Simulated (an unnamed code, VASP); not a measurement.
**Nb2SiN: VASP beside the unnamed code**

```
Nb Si N
1.0
     3.17498    0.00000    0.00000
    -1.58749    2.74962    0.00000
     0.00000    0.00000    6.43505
Nb Si N
2 1 1
Direct
  0.00000 0.00000 0.80014
  0.00000 0.00000 0.19986
  0.00000 0.00000 0.50000
  0.00000 0.00000 0.00000
```

Alike in both runs: task relaxation of cell and atoms; functional PBE; k mesh 6 × 6 × 4; occupations gaussian, width 0.1 eV; no spin polarisation.

|  | VASP | unnamed code |
| --- | --- | --- |
| version | VASP 6.6.1 | unnamed code |
| potentials or method | VASP PAW PBE potentials, release 64 (Nb_sv, Si, N), cutoff 600 eV | scalar-relativistic, plane waves, PAW |
| valence electrons in the cell | 35 | 35 |

```csv
,VASP,unnamed code,unnamed code less VASP
"gap on the k mesh at the Fermi level, each at its own relaxed structure (eV)",none,none,-
relaxed volume (Å³/atom),17.22,17.41,+0.186
relaxed cell length with the largest relative difference (Å),9.105,9.209,+0.1041
```

A gap of «none» marks a metal or a gap that the smearing closes.

The k mesh is coarse, so the values compare programs but aren't converged. Noted on VASP's run: the volume moved by over 15 %.

Cost of the runs:

- unnamed code: 33 s of wall time on 1 thread of an Arm Neoverse V2, started by `dft run input.yaml --threads 1 --pin off --max-ram 2048MiB --backend cpu --events-out ev --progress --plain --runs-dir out`.

Each run was timed once on a shared host, so it is rough. The unnamed code's time covers its whole relaxation, of 17 steps. The unnamed code was a development build.
